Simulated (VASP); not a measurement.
A run of VASP 6.6.1:

POSCAR

```
O
1.0
    0.0000000000      2.2096600805      2.2096600805
    2.2096600805      0.0000000000      2.2096600805
    2.2096600805      2.2096600805      0.0000000000
O
2
Direct
    0.0000000000      0.0000000000      0.0000000000
    0.2500000000      0.2500000000      0.2500000000
```

Contents of INCAR.step1:

```
SYSTEM = O
PREC = Accurate
ENCUT = 520
ISMEAR = -1
SIGMA = 0.1
LREAL = .False.
LASPH = .True.
NELM = 60
NBANDS = 13
GGA = PE
ALGO = Normal
EDIFF = 1E-4
LWAVE = .True.
LCHARG = .False.
```

File INCAR.step2:

```
SYSTEM = O
PREC = Accurate
ENCUT = 520
EDIFF = 1E-7
ISMEAR = -1
SIGMA = 0.1
LREAL = .False.
LASPH = .True.
NELM = 60
ALGO = Normal
ISIF = 2
LWAVE = .False.
LCHARG = .False.
METAGGA = R2SCAN
LMIXTAU = .True.
NBANDS = 13
ISTART = 1
```

Contents of KPOINTS:

```
regular mesh
0
Gamma
  13 13 13
  0 0 0
```

Potentials or basis: VASP PAW PBE potentials, release 64 (O).

Command:

```bash
$ cat potpaw_PBE.64/O/POTCAR > POTCAR
$ cp INCAR.step1 INCAR
$ mpirun -np 1 vasp_std > vasp.out
$ cp INCAR.step2 INCAR
$ mpirun -np 1 vasp_std > vasp.out
```

Hardware: 1 thread of Intel Xeon 8481C, with other jobs on the host.

**Question.** How long does it take, and how much memory?

**Answer.** Run time: 35 s on 1 thread of Intel Xeon 8481C (shared host), peak memory 0.15 GiB. Counts: k points 84.
